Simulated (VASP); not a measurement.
Input of a VASP 6.6.1 run:

INCAR

```
SYSTEM = MgCu31O16
PREC = Accurate
ENCUT = 520
EDIFF = 1E-6
ISMEAR = -1
SIGMA = 0.01
LREAL = Auto
LASPH = .True.
NELM = 100
ALGO = Normal
ISIF = 2
LWAVE = .False.
LCHARG = .False.
GGA = PE
NELECT = 438.0
NBANDS = 250
```

KPOINTS

```
Automatic mesh
0
Gamma
  2 2 2
  0 0 0
```

Contents of POSCAR:

```
MgCu31O16
1.0
    8.5200000000      0.0000000000      0.0000000000
    0.0000000000      8.5200000000      0.0000000000
    0.0000000000      0.0000000000      8.5200000000
Mg Cu O
1 31 16
Direct
    0.1250000000      0.1250000000      0.1250000000
    0.1250000000      0.1250000000      0.6250000000
    0.1250000000      0.6250000000      0.1250000000
    0.1250000000      0.6250000000      0.6250000000
    0.6250000000      0.1250000000      0.1250000000
    0.6250000000      0.1250000000      0.6250000000
    0.6250000000      0.6250000000      0.1250000000
    0.6250000000      0.6250000000      0.6250000000
    0.1250000000      0.3750000000      0.3750000000
    0.1250000000      0.3750000000      0.8750000000
    0.1250000000      0.8750000000      0.3750000000
    0.1250000000      0.8750000000      0.8750000000
    0.6250000000      0.3750000000      0.3750000000
    0.6250000000      0.3750000000      0.8750000000
    0.6250000000      0.8750000000      0.3750000000
    0.6250000000      0.8750000000      0.8750000000
    0.3750000000      0.3750000000      0.1250000000
    0.3750000000      0.3750000000      0.6250000000
    0.3750000000      0.8750000000      0.1250000000
    0.3750000000      0.8750000000      0.6250000000
    0.8750000000      0.3750000000      0.1250000000
    0.8750000000      0.3750000000      0.6250000000
    0.8750000000      0.8750000000      0.1250000000
    0.8750000000      0.8750000000      0.6250000000
    0.3750000000      0.1250000000      0.3750000000
    0.3750000000      0.1250000000      0.8750000000
    0.3750000000      0.6250000000      0.3750000000
    0.3750000000      0.6250000000      0.8750000000
    0.8750000000      0.1250000000      0.3750000000
    0.8750000000      0.1250000000      0.8750000000
    0.8750000000      0.6250000000      0.3750000000
    0.8750000000      0.6250000000      0.8750000000
    0.0000000000      0.0000000000      0.0000000000
    0.0000000000      0.0000000000      0.5000000000
    0.0000000000      0.5000000000      0.0000000000
    0.0000000000      0.5000000000      0.5000000000
    0.5000000000      0.0000000000      0.0000000000
    0.5000000000      0.0000000000      0.5000000000
    0.5000000000      0.5000000000      0.0000000000
    0.5000000000      0.5000000000      0.5000000000
    0.2500000000      0.2500000000      0.2500000000
    0.2500000000      0.2500000000      0.7500000000
    0.2500000000      0.7500000000      0.2500000000
    0.2500000000      0.7500000000      0.7500000000
    0.7500000000      0.2500000000      0.2500000000
    0.7500000000      0.2500000000      0.7500000000
    0.7500000000      0.7500000000      0.2500000000
    0.7500000000      0.7500000000      0.7500000000
```

Potentials or basis: VASP PAW PBE potentials, release 64 (Mg, Cu, O).

The run is started by

```sh
$ cat potpaw_PBE.64/Mg/POTCAR potpaw_PBE.64/Cu/POTCAR potpaw_PBE.64/O/POTCAR > POTCAR
$ mpirun -np 1 vasp_std > vasp.out
```

(1) Predict the largest force.

Results:

(1) 0.520 eV/Å.

Caveat: the cell carries a net charge on a neutralising background, which shifts energy and pressure.

Run time: the PBE single point behind this (48 atoms in its input) needed 17 min of wall time on one MPI rank of Intel Xeon 6975P-C (Granite Rapids). The host was shared with other jobs, which can slow a run.
